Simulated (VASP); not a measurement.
A run of VASP 6.6.1 is set up as follows.

File POSCAR:

```
CmAs
1.0
    0.0000000000      3.2873540223      3.2873540223
    3.2873540223      0.0000000000      3.2873540223
    3.2873540223      3.2873540223      0.0000000000
Cm As
1 1
Direct
    0.0000000000      0.0000000000      0.0000000000
    0.2500000000      0.2500000000      0.2500000000
```

INCAR.step1

```
SYSTEM = CmAs
PREC = Accurate
ENCUT = 520
ISMEAR = 0
SIGMA = 0.05
LREAL = .False.
LASPH = .True.
NELM = 150
ISPIN = 2
MAGMOM = 7.45 0
LMAXMIX = 6
NBANDS = 22
GGA = PE
ALGO = Normal
EDIFF = 1E-4
LWAVE = .True.
LCHARG = .False.
```

INCAR.step2

```
SYSTEM = CmAs
PREC = Accurate
ENCUT = 520
EDIFF = 1E-7
ISMEAR = 0
SIGMA = 0.05
LREAL = .False.
LASPH = .True.
NELM = 150
ALGO = Normal
ISIF = 2
LWAVE = .False.
LCHARG = .False.
ISPIN = 2
MAGMOM = 7.45 0
LORBIT = 11
LMAXMIX = 6
METAGGA = R2SCAN
LMIXTAU = .True.
NBANDS = 22
ISTART = 1
```

The input KPOINTS:

```
regular mesh
0
Gamma
  6 6 6
  0 0 0
```

Potentials or basis: VASP PAW PBE potentials, release 64 (Cm, As).

Run with:

```bash
$ cat potpaw_PBE.64/Cm/POTCAR potpaw_PBE.64/As/POTCAR > POTCAR
$ cp INCAR.step1 INCAR
$ mpirun -np 1 vasp_std > vasp.out
$ cp INCAR.step2 INCAR
$ mpirun -np 1 vasp_std > vasp.out
```

(1) Predict the pressure.

(2) Estimate the site moments.

(3) What does it give for the net moment?

Answers

(1) -0.3 GPa.

(2) Cm +6.59; As -0.08 μB.

(3) 7.00 μB per cell.

Caveat: the magnetic or orbital state may not be the lowest; the PAW data sets were made with another functional, which shifts forces and pressure a little.

Time and hardware: the r2SCAN single point behind this (2 atoms in its input) needed 4.1 min on one MPI rank of AMD EPYC 9R14 (Zen 4). The host was shared, so the time is rough.
